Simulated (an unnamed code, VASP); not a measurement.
**One calculation of ZrC, two programs**

```xyz
4
Lattice="3.8310 0.0000 0.0000 0.0000 3.8310 0.0000 0.0000 0.0000 5.4179" Properties=species:S:1:pos:R:3 pbc="T T T"
Zr    1.9155    1.9155    1.3545
Zr    1.9155    1.9155    4.0634
C     0.0000    1.9155    0.0000
C     1.9155    0.0000    2.7089
```

Change from the starting cell: ordered vacancies on the cation sites of antifluorite (P4_2/mmc, No. 131).

Alike in both runs: task relaxation of cell and atoms; functional PBE; k mesh 4 × 4 × 4; occupations gaussian, width 0.1 eV; no spin polarisation.

|  | VASP | unnamed code |
| --- | --- | --- |
| version | VASP 6.6.1 | unnamed code |
| potentials or method | VASP PAW PBE potentials, release 64 (Zr_sv, C), cutoff 600 eV | scalar-relativistic, plane waves, PAW |
| valence electrons in the cell | 32 | 32 |

```csv
,VASP,unnamed code,unnamed code less VASP
"gap on the k mesh at the Fermi level, each at its own relaxed structure (eV)",none,none,-
relaxed volume (Å³/atom),16.65,16.68,+0.033
relaxed cell length with the largest relative difference (Å),3.269,3.274,+0.0055
```

A gap of «none» marks a metal or a gap that the smearing closes.

The k mesh is coarse, so the values compare programs but aren't converged. Noted on VASP's run: the volume moved by over 15 %.

Time and hardware:

- unnamed code: 15 s of wall time on 1 thread of an Arm Neoverse V1, started by `dft run input.yaml --threads 1 --pin off --max-ram 2048MiB --backend cpu --events-out ev --progress --plain --runs-dir out`.

Each time is that of a single run on a host shared with other jobs, which can slow it. The unnamed code's time covers its whole relaxation, of 8 steps. The unnamed code was a development build. These times show the scale of the cost.
